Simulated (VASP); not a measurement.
# CeO2 (fluorite type) (Fm-3m) in VASP: notebook, part 2 of 3

VASP 6.6.1. Earlier steps stand in the parts before.

## (3) Single point, r2SCAN

This run uses another cell than the first one, of 12.92 Å³/atom.

POSCAR

```
CeO2
1.0
    0.0000000000      2.6859551894      2.6859551894
    2.6859551894      0.0000000000      2.6859551894
    2.6859551894      2.6859551894      0.0000000000
Ce O
1 2
Direct
    0.0000000000      0.0000000000      0.0000000000
    0.2500000000      0.2500000000      0.2500000000
    0.7500000000      0.7500000000      0.7500000000
```

INCAR.step1

```
PREC     = Accurate       # precision mode
ENCUT    = 520            # plane-wave cutoff, eV
ISMEAR   = -1             # smearing method
SIGMA    = 0.1            # smearing width, eV
LREAL    = False          # projectors in reciprocal space
LASPH    = True           # aspherical terms in the spheres
NELM     = 100            # most SCF steps
NBANDS   = 19             # bands
GGA      = PE             # functional
ALGO     = Normal         # electronic algorithm
EDIFF    = 1E-4           # SCF threshold, eV
LWAVE    = True           # write WAVECAR
LCHARG   = False          # write CHGCAR
```

INCAR.step2

```
PREC     = Accurate       # precision mode
ENCUT    = 520            # plane-wave cutoff, eV
EDIFF    = 1E-7           # SCF threshold, eV
ISMEAR   = -1             # smearing method
SIGMA    = 0.1            # smearing width, eV
LREAL    = False          # projectors in reciprocal space
LASPH    = True           # aspherical terms in the spheres
NELM     = 100            # most SCF steps
ALGO     = Normal         # electronic algorithm
ISIF     = 2              # what is computed and relaxed
LWAVE    = False          # write WAVECAR
LCHARG   = True           # write CHGCAR
METAGGA  = R2SCAN         # meta-GGA
LMIXTAU  = True         
LELF     = True           # ELF
LVHAR    = True         
NBANDS   = 19             # bands
ISTART   = 1
```

KPOINTS

```
Automatic mesh
0
Gamma
  11 11 11
```

Potentials or basis: VASP PAW PBE potentials, release 64 (Ce, O).

On the command line:

```sh
> cat potpaw_PBE.64/Ce/POTCAR potpaw_PBE.64/O/POTCAR > POTCAR
> cp INCAR.step1 INCAR
> mpirun -np 1 vasp_std > vasp.out
> cp INCAR.step2 INCAR
> mpirun -np 1 vasp_std > vasp.out
```

OUTCAR:

```text
PREC = Accurate
   ENCUT = 520
   EDIFF = 1E-7
   ISMEAR = -1
   LREAL = False
   LASPH = True
   NELM = 100
   ISIF = 2
   METAGGA = R2SCAN
   ISTART = 1

 ion  position               nearest neighbor table
   1  0.000  0.000  0.000-   3 2.33   3 2.33   3 2.33   2 2.33   3 2.33   2 2.33   2 2.33   2 2.33

   2  0.250  0.250  0.250-   1 2.33   1 2.33   1 2.33   1 2.33
   3  0.750  0.750  0.750-   1 2.33   1 2.33   1 2.33   1 2.33

  LATTYP: Found a face centered cubic cell.
 ALAT       =     5.3719103788

  Lattice vectors:

 A1 = (   0.0000000000,   2.6859551894,   2.6859551894)
 A2 = (   2.6859551894,   0.0000000000,   2.6859551894)
 A3 = (   2.6859551894,   2.6859551894,   0.0000000000)

Analysis of symmetry for initial positions (statically):
=====================================================================
 Subroutine PRICEL returns:
 Original cell was already a primitive cell.

 Routine SETGRP: Setting up the symmetry group for a
 face centered cubic supercell.

 Subroutine GETGRP returns: Found 48 space group operations
 (whereof 48 operations were pure point group operations)
 out of a pool of 48 trial point group operations.

The static configuration has the point symmetry O_h .

Analysis of symmetry for dynamics (positions and initial velocities):
=====================================================================
 Subroutine PRICEL returns:
 Original cell was already a primitive cell.

 Routine SETGRP: Setting up the symmetry group for a
 face centered cubic supercell.

 Subroutine GETGRP returns: Found 48 space group operations
 (whereof 48 operations were pure point group operations)
 out of a pool of 48 trial point group operations.

The dynamic configuration has the point symmetry O_h .

 Subroutine INISYM returns: Found 48 space group operations
 (whereof 48 operations are pure point group operations),
 and found     1 'primitive' translations

----------------------------------------------------------------------------------------

                                     Primitive cell

  volume of cell :      38.7549

  direct lattice vectors                    reciprocal lattice vectors
     0.000000000  2.685955189  2.685955189    -0.186153515  0.186153515  0.186153515
     2.685955189  0.000000000  2.685955189     0.186153515 -0.186153515  0.186153515
     2.685955189  2.685955189  0.000000000     0.186153515  0.186153515 -0.186153515

  length of vectors
     3.798514257  3.798514257  3.798514257     0.322427346  0.322427346  0.322427346

  position of ions in fractional coordinates (direct lattice)
     0.000000000  0.000000000  0.000000000
     0.250000000  0.250000000  0.250000000
     0.750000000  0.750000000  0.750000000

  ion indices of the primitive-cell ions
   primitive index   ion index
                 1           1
                 2           2
                 3           3

----------------------------------------------------------------------------------------

 KPOINTS: Automatic mesh

Automatic generation of k-mesh.
 Grid dimensions read from file:
 generate k-points for:   11   11   11

 Generating k-lattice:

  Cartesian coordinates                     Fractional coordinates (reciprocal lattice)
    -0.016923047  0.016923047  0.016923047     0.090909091  0.000000000  0.000000000
     0.016923047 -0.016923047  0.016923047     0.000000000  0.090909091  0.000000000
     0.016923047  0.016923047 -0.016923047     0.000000000  0.000000000  0.090909091

  Length of vectors
     0.029311577  0.029311577  0.029311577

  Shift w.r.t. Gamma in fractional coordinates (k-lattice)
     0.000000000  0.000000000  0.000000000

 Subroutine IBZKPT returns following result:
 ===========================================

 Found     56 irreducible k-points:

 Following reciprocal coordinates:
            Coordinates               Weight
  0.000000  0.000000  0.000000      1.000000
  0.090909  0.000000  0.000000      8.000000
  0.181818  0.000000  0.000000      8.000000
  0.272727  0.000000  0.000000      8.000000
  0.363636  0.000000  0.000000      8.000000
  0.454545  0.000000  0.000000      8.000000
[... 16 lines left out ...]
 -0.272727  0.181818  0.000000     24.000000
 -0.181818  0.181818  0.000000     12.000000
 [... further k-points ...]
   k-points           NKPTS =     56   k-points in BZ     NKDIM =     56   number of bands    NBANDS=     19
   number of dos      NEDOS =    301   number of ions     NIONS =      3
   total plane-waves  NPLWV =  21952
   dimension x,y,z NGX =    28 NGY =   28 NGZ =   28
   dimension x,y,z NGXF=    56 NGYF=   56 NGZF=   56
   ions per type =               1   2
   NGX,Y,Z   is equivalent  to a cutoff of  12.25, 12.25, 12.25 a.u.
   NGXF,Y,Z  is equivalent  to a cutoff of  24.51, 24.51, 24.51 a.u.
 SYSTEM =  unknown system
   PREC   = accura    normal or accurate (medium, high low for compatibility)
   ISTART =      1    job   : 0-new  1-cont  2-samecut
   ICHARG =      0    charge: 1-file 2-atom 10-const
   ISPIN  =      1    spin polarized calculation?
   LNONCOLLINEAR =      F non collinear calculations
   LSORBIT =      F    spin-orbit coupling
   LASPH  =      T    aspherical Exc in radial PAW
   ENCUT  =  520.0 eV  38.22 Ry    6.18 a.u.   7.06  7.06  7.06*2*pi/ulx,y,z
   NELM   =    100;   NELMIN=  2; NELMDL=  0     # of ELM steps
   EDIFF  = 0.1E-06   stopping-criterion for ELM
   LREAL  =      F    real-space projection
   EDIFFG = 0.1E-05   stopping-criterion for IOM
   NSW    =      0    number of steps for IOM
   IBRION =     -1    ionic relax: 0-MD 1-quasi-New 2-CG
   NFREE  =      0    steps in history (QN), initial steepest desc. (CG)
   ISIF   =      2    stress and relaxation
   ISYM   =      2    0-nonsym 1-usesym 2-fastsym
   POTIM  = 0.5000    time-step for ionic-motion
   TEBEG  =    0.0;   TEEND  =   0.0 temperature during run
   PSTRESS=    0.0 pullay stress
   NELECT =      24.0000    total number of electrons
   NUPDOWN=      -1.0000    fix difference up-down
   EMIN   =  10.00;   EMAX   =-10.00  energy-range for DOS
   EFERMI =   0.00;   METHOD = LEGACY
   ISMEAR =    -1;   SIGMA  =   0.10  broadening in eV -4-tet -1-fermi 0-gaus
   EFERMI_NEDOS =   21; number of points for ismear=-14 and -15
   IALGO  =     38    algorithm
   IMIX   =      4    mixing-type and parameters
     AMIX     =   0.40;   BMIX     =  1.00
     AMIX_MAG =   1.60;   BMIX_MAG =  1.00
  volume/ion in A,a.u.               =      12.92        87.18
  Fermi-wavevector in a.u.,A,eV,Ry     =   1.395414  2.636951 26.493004  1.947181
  Thomas-Fermi vector in A             =   2.518868
   LORBIT       =      0    0 simple, 1 ext, 2 COOP (PROOUT), +10 PAW based schemes
   METAGGA = R2SCAN    functional components
   LHFCALC =     F    Hartree Fock is set to
   AEXX    =    0.0000 exact exchange contribution
   IVDW    =     0    specifies the selected vdW correction
   LEPSILON=     F    determine dielectric tensor
   LRPA    =     F    only Hartree local field effects (RPA)
 non-spin polarized calculation
  energy-cutoff  :      520.00
  volume of cell :       38.75
 maximum number of plane-waves:      1054
   NGX = 15   NGY = 15   NGZ = 15

 number of electron      24.0000005 magnetization

 Free energy of the ion-electron system (eV)
  ---------------------------------------------------
  ext. energy  EPLUGINS =         0.00000000
  ---------------------------------------------------
  free energy    TOTEN  =       -53.99816598 eV

  energy without entropy =      -53.99815323  energy(sigma->0) =      -53.99815960

 E-fermi :   6.3905     XC(G=0): -12.1856

 val. band max:        5.3273260391   @ k =  -0.2727   0.2727   0.0000
 cond. band min:       7.6155630091   @ k =  -0.4545   0.0909   0.0000
 fundamental gap:      2.2882369700
 Fermi energy:         6.3904608751

 k-point     1 :       0.0000    0.0000    0.0000
  band No.  band energies     occupation
      1     -28.1926      2.00000
      2     -12.0323      2.00000
      3     -11.1511      2.00000
      4      -9.7885      2.00000
      5      -9.7885      2.00000
      6      -9.7885      2.00000
[... 11 lines left out ...]
     18       8.6457      0.00000
     19       8.6457      0.00000

 k-point     2 :       0.0909    0.0000    0.0000
  band No.  band energies     occupation
      1     -28.1733      2.00000
      2     -12.3261      2.00000
      3     -11.2136      2.00000
      4      -9.8107      2.00000
      5      -9.8107      2.00000
      6      -9.4951      2.00000
[... 476 lines left out ...]
 k-point    24 :      -0.1818    0.1818    0.0000
  band No.  band energies     occupation
      1     -28.0286      2.00000
      2     -13.4833      2.00000
      3     -12.1795      2.00000
      4      -9.9298      2.00000
      5      -9.3849      2.00000
      6      -8.3896      2.00000
[... 11 lines left out ...]
     18       8.3007      0.00000
     19       8.4307      0.00000

 [... further k-points ...]
[... 5 lines left out ...]
  --------------------------------------------------------------------------------------
  -------------------------------------------------------------------------------------
  Total        1.7560869      1.7560869      1.7560869     -0.0000000      0.0000000      0.0000000
  in kB       72.5989424     72.5989424     72.5989424     -0.0000000      0.0000000      0.0000000
  external PRESSURE =      72.5989424 kB  Pullay stress =       0.0000000 kB

 VOLUME and BASIS-vectors are now :
 -----------------------------------------------------------------------------
  energy-cutoff  :      520.00
  volume of cell :       38.75
      direct lattice vectors                 reciprocal lattice vectors
     0.000000000  2.685955189  2.685955189    -0.186153515  0.186153515  0.186153515
     2.685955189  0.000000000  2.685955189     0.186153515 -0.186153515  0.186153515
     2.685955189  2.685955189  0.000000000     0.186153515  0.186153515 -0.186153515

 POSITION                                       TOTAL-FORCE (eV/Angst)
 -----------------------------------------------------------------------------------
      0.00000      0.00000      0.00000        -0.000000     -0.000000     -0.000000
      1.34298      1.34298      1.34298         0.000000      0.000000      0.000000
      4.02893      4.02893      4.02893        -0.000000     -0.000000     -0.000000
 -----------------------------------------------------------------------------------
    total drift:                                0.000000      0.000000      0.000000

  FREE ENERGIE OF THE ION-ELECTRON SYSTEM (eV)
  ---------------------------------------------------
  free  energy   TOTEN  =       -53.9981659797 eV

  energy  without entropy=      -53.9981532281  energy(sigma->0) =      -53.99815960
```

It took 1.9 min on 1 thread of Intel Xeon 6975P-C (Granite Rapids), shared host; peak memory 0.21 GiB.

What came out:

```yaml
Free_energy: -53.9982 eV
Pressure: 7.3 GPa
Band_gap_on_the_k_mesh: 2.29 eV (least direct gap 2.38 eV)
```

Levels at points of the mesh, in eV from the valence-band top:
```csv
k point,band 10,band 11,band 12,band 13,band 14,band 15
"(0.00, 0.00, 0.00)",-0.67,-0.67,-0.67,2.72,2.72,2.72
```

Caveat: the cell stands under pressure; the PAW data sets were made with another functional, which shifts forces and pressure a little; spin-orbit coupling is left out, which moves the levels of the heavy elements; an odd mesh through Γ misses points on the zone boundary, where band edges can lie. Spin polarisation is off, so any magnetic state and its effect on volume and gap are missing.

[end of part 2 of 3]
